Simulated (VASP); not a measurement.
# Ni (Fm-3m) in VASP: further runs

The runs below take Ni through single point, with PBE.

Program: VASP 6.6.1. These are calculated values, not measurements. Logs are shortened: lines on timing, memory, paths and dates and some standing lists are left out, and cuts for length are marked.

**1. The cell of the first run**

Symmetry: Fm-3m, No. 225, cubic system. Conventional cell: a = 3.514 Å, b = 3.514 Å, c = 3.514 Å, α = 90.00°, β = 90.00°, γ = 90.00°. Ni (site symmetry m-3m) has 12 Ni at 2.49 Å within 3.3 Å.

**2. Single point, PBE**

Input file INCAR:

```
SYSTEM = Ni
PREC = Accurate
ENCUT = 520
EDIFF = 1E-7
ISMEAR = -1
SIGMA = 0.1
LREAL = .False.
LASPH = .True.
NELM = 60
ALGO = Normal
ISIF = 2
LWAVE = .False.
LCHARG = .False.
GGA = PE
NBANDS = 11
```

Input file KPOINTS:

```
regular mesh
0
Gamma
  15 15 15
  0 0 0
```

Input file POSCAR:

```
Ni
1.0
    0.0000000000      1.7572466680      1.7572466680
    1.7572466680      0.0000000000      1.7572466680
    1.7572466680      1.7572466680      0.0000000000
Ni
1
Direct
    0.0000000000      0.0000000000      0.0000000000
```

Potentials or basis: VASP PAW PBE potentials, release 64 (Ni).

Launch:

```sh
$ cat potpaw_PBE.64/Ni/POTCAR > POTCAR
$ mpirun -np 1 vasp_std > vasp.out
```

OUTCAR:

```text
SYSTEM = Ni
   PREC = Accurate
   ENCUT = 520
   EDIFF = 1E-7
   ISMEAR = -1
   LREAL = .False.
   LASPH = .True.
   NELM = 60
   ISIF = 2
   GGA = PE

 ion  position               nearest neighbor table
   1  0.000  0.000  0.000-

  LATTYP: Found a face centered cubic cell.
 ALAT       =     3.5144933360

  Lattice vectors:

 A1 = (   0.0000000000,   1.7572466680,   1.7572466680)
 A2 = (   1.7572466680,   0.0000000000,   1.7572466680)
 A3 = (   1.7572466680,   1.7572466680,   0.0000000000)

Analysis of symmetry for initial positions (statically):
=====================================================================
 Subroutine PRICEL returns:
 Original cell was already a primitive cell.

 Routine SETGRP: Setting up the symmetry group for a
 face centered cubic supercell.

 Subroutine GETGRP returns: Found 48 space group operations
 (whereof 48 operations were pure point group operations)
 out of a pool of 48 trial point group operations.

The static configuration has the point symmetry O_h .

Analysis of symmetry for dynamics (positions and initial velocities):
=====================================================================
 Subroutine PRICEL returns:
 Original cell was already a primitive cell.

 Routine SETGRP: Setting up the symmetry group for a
 face centered cubic supercell.

 Subroutine GETGRP returns: Found 48 space group operations
 (whereof 48 operations were pure point group operations)
 out of a pool of 48 trial point group operations.

The dynamic configuration has the point symmetry O_h .

 Subroutine INISYM returns: Found 48 space group operations
 (whereof 48 operations are pure point group operations),
 and found     1 'primitive' translations

----------------------------------------------------------------------------------------

                                     Primitive cell

  volume of cell :      10.8525

  direct lattice vectors                    reciprocal lattice vectors
     0.000000000  1.757246668  1.757246668    -0.284536035  0.284536035  0.284536035
     1.757246668  0.000000000  1.757246668     0.284536035 -0.284536035  0.284536035
     1.757246668  1.757246668  0.000000000     0.284536035  0.284536035 -0.284536035

  length of vectors
     2.485122070  2.485122070  2.485122070     0.492830870  0.492830870  0.492830870

  position of ions in fractional coordinates (direct lattice)
     0.000000000  0.000000000  0.000000000

  ion indices of the primitive-cell ions
   primitive index   ion index
[... 73 lines left out ...]
   EDIFF  = 0.1E-06   stopping-criterion for ELM
   LREAL  =      F    real-space projection
   EDIFFG = 0.1E-05   stopping-criterion for IOM
   NSW    =      0    number of steps for IOM
   IBRION =     -1    ionic relax: 0-MD 1-quasi-New 2-CG
   NFREE  =      0    steps in history (QN), initial steepest desc. (CG)
   ISIF   =      2    stress and relaxation
   ISYM   =      2    0-nonsym 1-usesym 2-fastsym
   POTIM  = 0.5000    time-step for ionic-motion
   TEBEG  =    0.0;   TEEND  =   0.0 temperature during run
   PSTRESS=    0.0 pullay stress
   NELECT =      10.0000    total number of electrons
   NUPDOWN=      -1.0000    fix difference up-down
   EMIN   =  10.00;   EMAX   =-10.00  energy-range for DOS
   EFERMI =   0.00;   METHOD = LEGACY
   ISMEAR =    -1;   SIGMA  =   0.10  broadening in eV -4-tet -1-fermi 0-gaus
   EFERMI_NEDOS =   21; number of points for ismear=-14 and -15
   IALGO  =     38    algorithm
   IMIX   =      4    mixing-type and parameters
     AMIX     =   0.40;   BMIX     =  1.00
     AMIX_MAG =   1.60;   BMIX_MAG =  1.00
  volume/ion in A,a.u.               =      10.85        73.24
  Fermi-wavevector in a.u.,A,eV,Ry     =   1.593060  3.010447 34.529407  2.537840
  Thomas-Fermi vector in A             =   2.691349
   LORBIT       =      0    0 simple, 1 ext, 2 COOP (PROOUT), +10 PAW based schemes
   GGA     = PE    functional components
   LHFCALC =     F    Hartree Fock is set to
   AEXX    =    0.0000 exact exchange contribution
   IVDW    =     0    specifies the selected vdW correction
   LEPSILON=     F    determine dielectric tensor
   LRPA    =     F    only Hartree local field effects (RPA)
 non-spin polarized calculation
  energy-cutoff  :      520.00
  volume of cell :       10.85
 maximum number of plane-waves:       303
   NGX =  9   NGY =  9   NGZ =  9

 number of electron      10.0000013 magnetization

 Free energy of the ion-electron system (eV)
  ---------------------------------------------------
  ext. energy  EPLUGINS =         0.00000000
  ---------------------------------------------------
  free energy    TOTEN  =        -5.46600187 eV

  energy without entropy =       -5.38024347  energy(sigma->0) =       -5.42312267

 E-fermi :   9.2530     XC(G=0): -13.2689

 val. band max:        9.2518922790   @ k =   0.4667   0.2000   0.0000
 cond. band min:       9.2568410034   @ k =  -0.3333   0.4000   0.2000
 fundamental gap:      0.0049487244
 Fermi energy:         9.2529533671

 k-point     1 :       0.0000    0.0000    0.0000
  band No.  band energies     occupation
      1       0.3669      2.00000
      2       7.3716      2.00000
      3       7.3716      2.00000
      4       7.3716      2.00000
      5       8.4701      1.99920
      6       8.4701      1.99920
      7      33.0765      0.00000
      8      37.0282      0.00000
      9      37.0282      0.00000
     10      37.0282      0.00000
     11      40.0414      0.00000
[... 309 lines left out ...]
 k-point    24 :       0.2000    0.1333    0.0000
  band No.  band energies     occupation
      1       1.8736      2.00000
      2       6.8822      2.00000
      3       7.7203      2.00000
      4       7.7578      2.00000
      5       8.1221      1.99998
      6       8.6513      1.99514
      7      29.1703      0.00000
      8      31.7552      0.00000
      9      32.1369      0.00000
     10      34.4292      0.00000
     11      38.9841      0.00000

 [... further k-points ...]
[... 5 lines left out ...]
  --------------------------------------------------------------------------------------
  -------------------------------------------------------------------------------------
  Total        0.0011908      0.0011908      0.0011908     -0.0000000     -0.0000000     -0.0000000
  in kB        0.1758065      0.1758065      0.1758065     -0.0000000     -0.0000000     -0.0000000
  external PRESSURE =       0.1758065 kB  Pullay stress =       0.0000000 kB

 VOLUME and BASIS-vectors are now :
 -----------------------------------------------------------------------------
  energy-cutoff  :      520.00
  volume of cell :       10.85
      direct lattice vectors                 reciprocal lattice vectors
     0.000000000  1.757246668  1.757246668    -0.284536035  0.284536035  0.284536035
     1.757246668  0.000000000  1.757246668     0.284536035 -0.284536035  0.284536035
     1.757246668  1.757246668  0.000000000     0.284536035  0.284536035 -0.284536035

 POSITION                                       TOTAL-FORCE (eV/Angst)
 -----------------------------------------------------------------------------------
      0.00000      0.00000      0.00000         0.000000      0.000000      0.000000
 -----------------------------------------------------------------------------------
    total drift:                               -0.000000     -0.000000     -0.000000

  FREE ENERGIE OF THE ION-ELECTRON SYSTEM (eV)
  ---------------------------------------------------
  free  energy   TOTEN  =        -5.4660018718 eV

  energy  without entropy=       -5.3802434696  energy(sigma->0) =       -5.42312267
```

OSZICAR:

```text
N       E                     dE             d eps       ncg     rms          rms(c)
DAV:   1     0.286283647471E+02    0.28628E+02   -0.49497E+03  2726   0.124E+03
DAV:   2    -0.555126223817E+01   -0.34180E+02   -0.32259E+02  2727   0.171E+02
DAV:   3    -0.650128452775E+01   -0.95002E+00   -0.93762E+00  2970   0.329E+01
DAV:   4    -0.650945349456E+01   -0.81690E-02   -0.81662E-02  2996   0.273E+00
DAV:   5    -0.650963049905E+01   -0.17700E-03   -0.17700E-03  3048   0.382E-01    0.974E+00
DAV:   6    -0.582667111364E+01    0.68296E+00   -0.15275E+01  3171   0.546E+01    0.589E+00
DAV:   7    -0.548434328105E+01    0.34233E+00   -0.27404E+00  3150   0.214E+01    0.171E+00
DAV:   8    -0.546786288222E+01    0.16480E-01   -0.23251E-02  3712   0.148E+00    0.486E-01
DAV:   9    -0.546598835079E+01    0.18745E-02   -0.26058E-03  3945   0.368E-01    0.783E-02
DAV:  10    -0.546600408270E+01   -0.15732E-04   -0.19339E-05  2789   0.507E-02    0.347E-02
DAV:  11    -0.546600181631E+01    0.22664E-05   -0.69483E-07  3751   0.116E-02    0.282E-03
DAV:  12    -0.546600187180E+01   -0.55491E-07   -0.98797E-09  1599   0.775E-04
   1 F= -.54660019E+01 E0= -.54231227E+01  d E =-.857584E-01
```

stdout:

```text
POSCAR found type information on POSCAR Ni
 POSCAR found :  1 types and       1 ions
 scaLAPACK will be used
 LDA part: xc-table for (Slater+PW92), standard interpolation
 POSCAR, INCAR and KPOINTS ok, starting setup
 FFT: planning ... GRIDC
 FFT: planning ... GRID_SOFT
 FFT: planning ... GRID
 WAVECAR not read
 entering main loop
```

Wall time 7.7 s (1 thread of Intel Xeon 6975P-C, shared host); peak memory 0.13 GiB.

Results:

| Item | Value |
| --- | --- |
| Free energy | -5.4660 eV |
| Pressure | 0.0 GPa |
| Band gap on the k mesh | zero (band 5 reaches 9.38 eV, above the bottom of band 6 at 8.43 eV) |

Caveat: the run has no spin polarisation.

**3. Single point, PBE**

Input file INCAR:

```
SYSTEM = Ni
PREC = Accurate ; ENCUT = 520
EDIFF = 1E-6 ; ISMEAR = -1
SIGMA = 0.01 ; LREAL = .FALSE.
LASPH = .TRUE. ; NELM = 100
ALGO = Normal ; ISIF = 2
LWAVE = .FALSE. ; LCHARG = .FALSE.
GGA = PE ; NBANDS = 11
```

Input file KPOINTS:

```
regular mesh
0
G
  15 15 15
  0 0 0
```

POSCAR is that of step 2.

Potentials or basis: VASP PAW PBE potentials, release 64 (Ni).

Launch:

```sh
$ cat potpaw_PBE.64/Ni/POTCAR > POTCAR
$ mpirun -np 1 vasp_std > vasp.out
```

OUTCAR:

```text
SYSTEM = Ni
   PREC = Accurate
   ENCUT = 520
   EDIFF = 1E-6
   ISMEAR = -1
   LREAL = .FALSE.
   LASPH = .TRUE.
   NELM = 100
   ISIF = 2
   GGA = PE

 ion  position               nearest neighbor table
   1  0.000  0.000  0.000-

  LATTYP: Found a face centered cubic cell.
 ALAT       =     3.5144933360

  Lattice vectors:

 A1 = (   0.0000000000,   1.7572466680,   1.7572466680)
 A2 = (   1.7572466680,   0.0000000000,   1.7572466680)
 A3 = (   1.7572466680,   1.7572466680,   0.0000000000)

Analysis of symmetry for initial positions (statically):
[... 506 lines left out ...]
      6       8.6519      2.00000
      7      29.1690      0.00000
      8      31.7546      0.00000
      9      32.1363      0.00000
     10      34.4297      0.00000
     11      38.9831      0.00000

 [... further k-points ...]
[... 5 lines left out ...]
  --------------------------------------------------------------------------------------
  -------------------------------------------------------------------------------------
  Total       -0.0522146     -0.0522146     -0.0522146      0.0000000      0.0000000     -0.0000000
  in kB       -7.7085769     -7.7085769     -7.7085769      0.0000000      0.0000000     -0.0000000
  external PRESSURE =      -7.7085769 kB  Pullay stress =       0.0000000 kB

 VOLUME and BASIS-vectors are now :
 -----------------------------------------------------------------------------
  energy-cutoff  :      520.00
  volume of cell :       10.85
      direct lattice vectors                 reciprocal lattice vectors
     0.000000000  1.757246668  1.757246668    -0.284536035  0.284536035  0.284536035
     1.757246668  0.000000000  1.757246668     0.284536035 -0.284536035  0.284536035
     1.757246668  1.757246668  0.000000000     0.284536035  0.284536035 -0.284536035

 POSITION                                       TOTAL-FORCE (eV/Angst)
 -----------------------------------------------------------------------------------
      0.00000      0.00000      0.00000         0.000000      0.000000      0.000000
 -----------------------------------------------------------------------------------
    total drift:                                0.000000     -0.000000     -0.000000

  FREE ENERGIE OF THE ION-ELECTRON SYSTEM (eV)
  ---------------------------------------------------
  free  energy   TOTEN  =        -5.4163423153 eV

  energy  without entropy=       -5.4152305587  energy(sigma->0) =       -5.41578644
```

OSZICAR:

```text
N       E                     dE             d eps       ncg     rms          rms(c)
DAV:   1     0.286427746324E+02    0.28643E+02   -0.49497E+03  2726   0.124E+03
DAV:   2    -0.550042416525E+01   -0.34143E+02   -0.32259E+02  2727   0.171E+02
DAV:   3    -0.645043119689E+01   -0.95001E+00   -0.93378E+00  2970   0.329E+01
DAV:   4    -0.645863851575E+01   -0.82073E-02   -0.82051E-02  2996   0.274E+00
DAV:   5    -0.645881600916E+01   -0.17749E-03   -0.17749E-03  3048   0.381E-01    0.971E+00
DAV:   6    -0.577506277330E+01    0.68375E+00   -0.15367E+01  3171   0.546E+01    0.583E+00
DAV:   7    -0.543421808673E+01    0.34084E+00   -0.27290E+00  3150   0.214E+01    0.168E+00
DAV:   8    -0.541819429456E+01    0.16024E-01   -0.22254E-02  3706   0.143E+00    0.483E-01
DAV:   9    -0.541632932780E+01    0.18650E-02   -0.27709E-03  3943   0.380E-01    0.822E-02
DAV:  10    -0.541634446231E+01   -0.15135E-04   -0.21574E-05  2794   0.616E-02    0.261E-02
DAV:  11    -0.541634223008E+01    0.22322E-05   -0.17502E-07  2121   0.446E-03    0.276E-03
DAV:  12    -0.541634231531E+01   -0.85226E-07   -0.35374E-08  1479   0.154E-03
   1 F= -.54163423E+01 E0= -.54157864E+01  d E =-.111176E-02
```

stdout:

```text
POSCAR found type information on POSCAR Ni
 POSCAR found :  1 types and       1 ions
 scaLAPACK will be used
 LDA part: xc-table for (Slater+PW92), standard interpolation
 POSCAR, INCAR and KPOINTS ok, starting setup
 FFT: planning ... GRIDC
 FFT: planning ... GRID_SOFT
 FFT: planning ... GRID
 WAVECAR not read
 entering main loop
```

Wall time 6.7 s (1 thread of Intel Xeon 6975P-C, shared host); peak memory 0.13 GiB.

What came out:

```yaml
Free_energy: -5.4163 eV
Pressure: -0.8 GPa
Band_gap_on_the_k_mesh: zero (band 5 reaches 9.37 eV, above the bottom of band 6 at 8.43 eV)
```

Caveat: the run has no spin polarisation. Spin polarisation is off, so any magnetic state and its effect on volume and gap are missing.

**4. Single point, PBE**

Input file INCAR:

```
PREC = Accurate ; ENCUT = 520
EDIFF = 1E-6 ; ISMEAR = -1
SIGMA = 0.03 ; LREAL = False
LASPH = True ; NELM = 60
ALGO = Normal ; ISIF = 2
LWAVE = False ; LCHARG = True
GGA = PE ; LELF = True
LVHAR = True ; NBANDS = 11
```

Input file KPOINTS:

```
Automatic mesh
0
Gamma
  15 15 15
```

POSCAR is that of step 3.

Launch:

```sh
$ cat potpaw_PBE.64/Ni/POTCAR > POTCAR
$ mpirun -np 1 vasp_std > vasp.out
```

Run time: 6.8 s. Hardware: 1 thread of Intel Xeon 6975P-C, shared host; peak memory 0.13 GiB.

The run converged. Its results:

```
Free energy            : -5.4212 eV
Pressure               : -0.7 GPa
Band gap on the k mesh : zero (band 5 reaches 9.37 eV, above the bottom of band 6 at 8.43 eV)
```

Levels at points of the mesh, in eV from the Fermi level:
```csv
k point,band 1,band 2,band 3,band 4,band 5,band 6,band 7,band 8,band 9,band 10
"(0.00, 0.00, 0.00)",-8.85,-1.85,-1.85,-1.85,-0.74,-0.74,23.86,27.81,27.81,27.81
```

Caveat: the run has no spin polarisation. Spin polarisation is off, so any magnetic state and its effect on volume and gap are missing.

**5. Single point, PBE**

Input file INCAR:

```
SYSTEM = Ni
ALGO = Normal ; EDIFF = 1E-6
ENCUT = 520 ; GGA = PE
ISIF = 2 ; ISMEAR = -1
LASPH = .TRUE. ; LCHARG = .FALSE.
LREAL = .FALSE. ; LWAVE = .FALSE.
NBANDS = 11 ; NELM = 60
PREC = Accurate ; SIGMA = 0.2
```

Input file KPOINTS:

```
k-points
0
G
  15 15 15
  0 0 0
```

POSCAR is that of step 4.

Launch:

```sh
$ cat potpaw_PBE.64/Ni/POTCAR > POTCAR
$ mpirun -np 1 vasp_std > vasp.out
```

It took 7 s on 1 thread of Intel Xeon 6975P-C, shared host; peak memory 0.13 GiB.

The run converged. Its results:

```yaml
Free_energy: -5.5734 eV
Pressure: 1.3 GPa
Band_gap_on_the_k_mesh: zero (band 5 reaches 9.37 eV, above the bottom of band 6 at 8.42 eV)
```

Levels at points of the mesh, in eV from the Fermi level:
| k point | band 3 | band 4 | band 5 | band 6 | band 7 | band 8 |
| --- | --- | --- | --- | --- | --- | --- |
| (0.00, 0.00, 0.00) | -1.96 | -1.96 | -0.86 | -0.86 | 23.76 | 27.70 |

Caveat: the run has no spin polarisation.

**6. Single point, PBE**

Input file INCAR:

```
SYSTEM = Ni
ALGO = Normal
EDIFF = 1E-6
ENCUT = 520
GGA = PE
ISIF = 2
ISMEAR = -1
LASPH = .True.
LCHARG = .False.
LREAL = .False.
LWAVE = .False.
NBANDS = 11
NELM = 60
PREC = Accurate
SIGMA = 0.3
```

Input file KPOINTS:

```
k-points
0
Gamma
  15 15 15
  0 0 0
```

POSCAR is that of step 5.

Potentials or basis: VASP PAW PBE potentials, release 64 (Ni).

Launch:

```sh
$ cat potpaw_PBE.64/Ni/POTCAR > POTCAR
$ mpirun -np 1 vasp_std > vasp.out
```

It took 8.1 s on 1 thread of Intel Xeon 6975P-C, shared host; peak memory 0.13 GiB.

The run converged. Its results:

| Item | Value |
| --- | --- |
| Free energy | -5.7158 eV |
| Pressure | 2.9 GPa |
| Band gap on the k mesh | zero (band 5 reaches 9.36 eV, above the bottom of band 6 at 8.41 eV) |

Levels at points of the mesh, in eV from the Fermi level:
```csv
k point,band 1,band 2,band 3,band 4,band 5,band 6,band 7,band 8,band 9,band 10
"(0.00, 0.00, 0.00)",-9.05,-2.05,-2.05,-2.05,-0.96,-0.96,23.67,27.61,27.61,27.61
```

Caveat: the run has no spin polarisation. Spin polarisation is off, so any magnetic state and its effect on volume and gap are missing.

**7. The runs side by side**

| smearing | gap on the mesh (eV) | pressure (GPa) |
| --- | --- | --- |
| fermi-dirac 0.1 eV | none | 0.0 |
| fermi-dirac 0.01 eV | none | -0.8 |
| fermi-dirac 0.03 eV | none | -0.7 |
| fermi-dirac 0.2 eV | none | 1.3 |
| fermi-dirac 0.3 eV | none | 2.9 |

Alike in all rows: task single point; level PBE; potentials or basis VASP PAW PBE potentials, release 64 (Ni); no spin polarisation; cell as given; k mesh 15 × 15 × 15; cutoff (eV) 520.

Every run on the cell as given and a fine mesh finds a metal.

Caveats: the run has no spin polarisation.

Absolute energies hang on the potentials; compare differences alone.
